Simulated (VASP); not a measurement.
Here is a VASP 6.6.1 calculation.

INCAR

```
  ALGO = Normal
  EDIFF = 1E-7
  ENCUT = 520
  GGA = PE
  ISIF = 2
  ISMEAR = 0
  LASPH = True
  LCHARG = False
  LREAL = False
  LWAVE = False
  NBANDS = 31
  NELM = 60
  PREC = Accurate
  SIGMA = 0.02
```

KPOINTS

```
k-points
0
Gamma
  8 8 4
```

File POSCAR:

```
Al3GaAs4
1.0
    4.0554812640      0.0000000000      0.0000000000
    0.0000000000      4.0554812640      0.0000000000
    0.0000000000      0.0000000000     11.4558317532
Al Ga As
3 1 4
Direct
    0.5000000000      0.5000000000      0.2502373507
    0.0000000000      0.0000000000      0.5000000000
    0.5000000000      0.5000000000      0.7497626493
    0.0000000000      0.0000000000      0.0000000000
    0.5000000000      0.0000000000      0.3751053182
    0.0000000000      0.5000000000      0.6248946818
    0.5000000000      0.0000000000      0.8741314296
    0.0000000000      0.5000000000      0.1258685704
```

Potentials or basis: VASP PAW PBE potentials, release 64 (Al, Ga_d, As).

Launch:

```sh
$ cat potpaw_PBE.64/Al/POTCAR potpaw_PBE.64/Ga_d/POTCAR potpaw_PBE.64/As/POTCAR > POTCAR
$ mpirun -np 1 vasp_std > vasp.out
```

Task: Estimate the pressure.

Result: 0.2 GPa.

Task: What does it give for the largest force?

Result: 0.004 eV/Å.

Task: Predict the band gap on the k mesh.

Result: 1.27 eV.

Forces on the atoms (eV/Å):
```
Al   0.000  0.000  0.000
Al   0.000  0.000  0.000
Al   0.000  0.000  0.000
Ga   0.000  0.000  0.000
As   0.000  0.000  0.000
As   0.000  0.000  0.000
As   0.000  0.000 -0.004
As   0.000  0.000  0.004
```

A k mesh can miss the band edges.

Cost: the PBE single point behind this (8 atoms in its input) took 2.4 min of wall time on one MPI rank of AMD EPYC 9R45 (Zen 5). The host was shared with other jobs, which can slow a run.
